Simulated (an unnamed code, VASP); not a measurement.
## Two plane-wave programs on Bi2Te2Se

INCAR

```
PREC = Accurate ; ENCUT = 500
EDIFF = 1E-6 ; ISMEAR = 0
SIGMA = 0.1 ; LREAL = F
LASPH = T ; NELM = 120
ALGO = Normal ; ISIF = 2
LWAVE = F ; LCHARG = F
GGA = PS ; IVDW = 12
NBANDS = 32 ; GGA_COMPAT = F
```

KPOINTS

```
regular mesh
0
Gamma
  6 6 6
```

File POSCAR:

```
Bi2Te2Se
1.0
    2.1609687617      1.2476358963     10.5855712543
   -2.1609687617      1.2476358963     10.5855712543
    0.0000000000     -2.4952717926     10.5855712543
Bi Te Se
2 2 1
Direct
    0.6082787600      0.6082787600      0.6082787600
    0.3917212400      0.3917212400      0.3917212400
    0.2195951300      0.2195951300      0.2195951300
    0.7804048700      0.7804048700      0.7804048700
    0.0000000000      0.0000000000      0.0000000000
```

Input for the unnamed code:

```yaml
crystal:
  lattice:
    - [2.1609687617, 1.2476358963, 10.5855712543]
    - [-2.1609687617, 1.2476358963, 10.5855712543]
    - [0.0, -2.4952717926, 10.5855712543]
  atoms:
    - { symbol: Bi, position: [0.60827876, 0.60827876, 0.60827876] }
    - { symbol: Bi, position: [0.39172124, 0.39172124, 0.39172124] }
    - { symbol: Te, position: [0.21959513, 0.21959513, 0.21959513] }
    - { symbol: Te, position: [0.78040487, 0.78040487, 0.78040487] }
    - { symbol: Se, position: [0.0, 0.0, 0.0] }
basis:
  ecutwfc: 420
kpoints:
  mp_grid: { grid: [6, 6, 6] }
hamiltonian:
  xc: pbesol
  dispersion: d3bj
scf:
  occupations: { method: gaussian, width: 0.1 }
output:
  forces: true
  stress: true
  eigenvalues: true
```

Alike in both runs: task single point; functional PBEsol; dispersion D3(BJ); k mesh 6 × 6 × 6; occupations gaussian, width 0.1 eV; no spin polarisation.

|  | VASP | unnamed code |
| --- | --- | --- |
| version | VASP 6.6.1 | unnamed code |
| potentials or method | VASP PAW PBE potentials, release 64 (Bi_d, Te, Se) | scalar-relativistic, plane waves, PAW |
| plane-wave cutoff (eV) | 500 | 420 |
| valence electrons in the cell | 48 | 78 |

```tsv
	VASP	unnamed code	unnamed code less VASP
gap on the k mesh at the Fermi level (eV)	0.40	0.41	+0.011
least direct gap on the mesh (eV)	0.40	0.41	+0.011
pressure (GPa)	-3.3	-3.3	-0.03
rms of the force components (eV/Å)	0.030	0.028	-0.0021
```

VASP's potentials were made for PBE, not for PBEsol. Atom by atom the forces differ by 0.009 eV/Å (rms over components). VASP's potentials hold 48 valence electrons a cell and the unnamed code's 78, so a difference there can come from the potentials and not from the codes.

Spin-orbit coupling is off throughout.

How long it took:

|  | unnamed code | VASP |
| --- | --- | --- |
| wall time | 27 s | not given |
| run on | 1 thread | 1 core |
| processor | Intel Xeon at 2.5 GHz (Skylake/Cascade Lake) | virtual AMD Turin |
| launch command | `dft run input.yaml --threads 1 --pin off --max-ram 3072MiB --backend cpu --events-out ev --progress --plain --runs-dir out` | `mpirun -np 1 vasp_std > vasp.out` |

Each time is that of a single run on a host shared with other jobs, which can slow it. A time includes anything else that the run computed. The unnamed code was a development build. These times show the scale of the cost.
